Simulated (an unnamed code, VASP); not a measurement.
# AlNi3 in VASP and in the unnamed code

INCAR

```
PREC = Accurate ; ENCUT = 520
EDIFF = 1E-6 ; ISMEAR = 0
SIGMA = 0.1 ; LREAL = False
LASPH = True ; NELM = 150
ALGO = Normal ; ISIF = 2
LWAVE = False ; LCHARG = False
ISPIN = 2 ; MAGMOM = 0 0.28 0.28 0.28
LORBIT = 11 ; LMAXMIX = 4
GGA = PS ; NBANDS = 28
```

The input KPOINTS:

```
regular mesh
0
Gamma
  14 14 14
```

The input POSCAR:

```
AlNi3
1.0
    3.6246650783      0.0000000000      0.0000000000
    0.0000000000      3.6246650783      0.0000000000
    0.0000000000      0.0000000000      3.6246650783
Al Ni
1 3
Direct
    0.0000000000      0.0000000000      0.0000000000
    0.0000000000      0.5000000000      0.5000000000
    0.5000000000      0.0000000000      0.5000000000
    0.5000000000      0.5000000000      0.0000000000
```

Input for the unnamed code:

```yaml
crystal:
  lattice:
    - [3.6246650783, 0.0, 0.0]
    - [0.0, 3.6246650783, 0.0]
    - [0.0, 0.0, 3.6246650783]
  atoms:
    - { symbol: Al, position: [0.0, 0.0, 0.0] }
    - { symbol: Ni, position: [0.0, 0.5, 0.5], spin: 0.28 }
    - { symbol: Ni, position: [0.5, 0.0, 0.5], spin: 0.28 }
    - { symbol: Ni, position: [0.5, 0.5, 0.0], spin: 0.28 }
basis:
  ecutwfc: 420
kpoints:
  mp_grid: { grid: [14, 14, 14] }
hamiltonian:
  xc: pbesol
scf:
  occupations: { method: gaussian, width: 0.1 }
output:
  forces: true
  stress: true
  eigenvalues: true
  populations: true
magnetization:
  spin_polarized: true
```

Change from the starting cell: equal strain along all axes, cell held, atoms relaxed: +3.0 %.

Alike in both runs: task single point; functional PBEsol; k mesh 14 × 14 × 14; occupations gaussian, width 0.1 eV; collinear spin.

|  | VASP | unnamed code |
| --- | --- | --- |
| version | VASP 6.6.1 | unnamed code |
| potentials or method | VASP PAW PBE potentials, release 64 (Al, Ni) | scalar-relativistic, plane waves, PAW |
| plane-wave cutoff (eV) | 520 | 420 |
| valence electrons in the cell | 33 | 57 |

```csv
,VASP,unnamed code,unnamed code less VASP
gap on the k mesh at the Fermi level (eV),none,none,-
pressure (GPa),-14.4,-14.7,-0.28
net moment per atom (μB),0.18,0.18,+0.007
size of the moment on the site where the two differ most (μB),0.26,0.27,+0.019
```

VASP's potentials were made for PBE, not for PBEsol. Site moments also hang on the region over which each program counts them. A gap of «none» marks a metal or a gap that the smearing closes. VASP's potentials hold 33 valence electrons a cell and the unnamed code's 57, so a difference there can come from the potentials and not from the codes.

Cost of the runs:

- unnamed code: 25 s of wall time on 1 thread of an Intel Xeon Platinum 8488C (Sapphire Rapids), started by `dft run input.yaml --threads 1 --pin off --max-ram 2560MiB --backend cpu --events-out ev --progress --plain --runs-dir out`.

Each run was timed once on a shared host, so it is rough. A run may also have computed things that aren't shown. The unnamed code was a development build.
